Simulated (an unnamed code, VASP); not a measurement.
Given: the input of a run of the unnamed code on HgS.

The input input.yaml:

```yaml
crystal:
  lattice:
    - [0.0, 2.92585, 2.92585]
    - [2.92585, 0.0, 2.92585]
    - [2.92585, 2.92585, 0.0]
  atoms:
    - { symbol: Hg, position: [0.0, 0.0, 0.0] }
    - { symbol: S, position: [0.75, 0.75, 0.75] }
kpoints:
  mp_grid: { grid: [8, 8, 8] }
scf:
  occupations: { method: gaussian, width: 0.011 }
hamiltonian:
  xc: pbe
  pseudopotentials: { kind: all_electron, lapw: { basis_error: 0.001 } }
output:
  forces: true
  stress: true
  eigenvalues: true
```

Potentials or basis: all-electron LAPW, scalar-relativistic.

Command:

```console
$ dft run input.yaml --threads 1 --pin off --max-ram 3072MiB --backend cpu --events-out ev --progress --plain --runs-dir out
```

Problem. Set up the same calculation for VASP 6.6.1. Potentials there: VASP PAW PBE potentials, release 64 (Hg, S).

Solution. As run (the cutoff follows the program's own potentials):

The input INCAR:

```
SYSTEM = HgS
PREC = Accurate ; ENCUT = 500
EDIFF = 1E-6 ; ISMEAR = 0
SIGMA = 0.011 ; LREAL = .False.
LASPH = .True. ; NELM = 120
ALGO = Normal ; ISIF = 2
LWAVE = .False. ; LCHARG = .False.
GGA = PE ; NBANDS = 16
GGA_COMPAT = .False.
```

KPOINTS

```
Automatic mesh
0
Gamma
  8 8 8
  0 0 0
```

The input POSCAR:

```
HgS
1.0
    0.0000000000      2.9258500000      2.9258500000
    2.9258500000      0.0000000000      2.9258500000
    2.9258500000      2.9258500000      0.0000000000
Hg S
1 1
Direct
    0.0000000000      0.0000000000      0.0000000000
    0.7500000000      0.7500000000      0.7500000000
```

Potentials or basis: VASP PAW PBE potentials, release 64 (Hg, S).

Command:

```console
$ cat potpaw_PBE.64/Hg/POTCAR potpaw_PBE.64/S/POTCAR > POTCAR
$ mpirun -np 1 vasp_std > vasp.out
```

Both were run:

|  | VASP | unnamed code | unnamed code less VASP |
| --- | --- | --- | --- |
| gap on the k mesh at the Fermi level (eV) | none | none | - |
| pressure (GPa) | 4.6 | 4.3 | -0.31 |

A gap of «none» marks a metal or a gap that the smearing closes. The unnamed code ran all-electron here, and VASP with PAW potentials.

Neither program's run includes spin-orbit coupling.

Time and hardware:

- unnamed code: 30 s of wall time on 1 thread of an Intel Xeon at 2.5 GHz (Skylake/Cascade Lake), started by `dft run input.yaml --threads 1 --pin off --max-ram 3072MiB --backend cpu --events-out ev --progress --plain --runs-dir out`.

Each time is that of a single run on a shared host, so it is rough. A run may also have computed things that aren't shown. The unnamed code was a development build. These times show the scale of the cost.
